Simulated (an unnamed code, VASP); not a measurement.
**One calculation of ZnCd2O3, two programs**

```
Zn Cd O
1.0
     3.25862    0.00000    0.00000
    -1.62931    2.82205    0.00000
     0.00000    0.00000    8.06699
Zn Cd O
1 2 3
Direct
  0.00000 0.00000 0.00000
  0.33333 0.66667 0.67626
  0.66667 0.33333 0.32374
  0.66667 0.33333 0.85570
  0.00000 0.00000 0.50000
  0.33333 0.66667 0.14430
```

Alike in both runs: functional PBE; k mesh 12 × 12 × 6; occupations gaussian, width 0.1 eV; no spin polarisation.

The unnamed code relaxed the structure, and its values are those at the end. VASP's run is a single point on that final structure, the one shown.

```csv
,VASP,unnamed code
version,VASP 6.6.1,unnamed code
potentials or method,"VASP PAW PBE potentials, release 64 (Zn, Cd_sv_GW, O)","scalar-relativistic, plane waves, PAW"
plane-wave cutoff (eV),700,420
valence electrons in the cell,70,70
```

VASP gave:

- gap on the k mesh at the Fermi level (eV): none
- pressure (GPa): 0.0
- rms of the force components (eV/Å): 0.009

Q: Which values does the unnamed code return?

A: gap on the k mesh at the Fermi level (eV): none; pressure (GPa): 0.0; rms of the force components (eV/Å): 0.001.

A gap of «none» marks a metal or a gap that the smearing closes. The functional is the same, so the differences come from potentials, cutoffs and numerics.

Time and hardware:

|  | unnamed code | VASP |
| --- | --- | --- |
| wall time | 11 s | not given |
| run on | 4 threads | 1 core |
| processor | Arm Neoverse V1 | AMD EPYC 7R43 (Zen 3) |
| launch command | `dft run input.yaml --threads 4 --pin off --max-ram 8192MiB --backend cpu --events-out ev --progress --plain --runs-dir out` | `mpirun -np 1 vasp_std > vasp.out` |

Each time is that of a single run on a host shared with other jobs, which can slow it. The unnamed code's time covers its whole relaxation, of 2 steps. The unnamed code was a development build. These times show the scale of the cost.
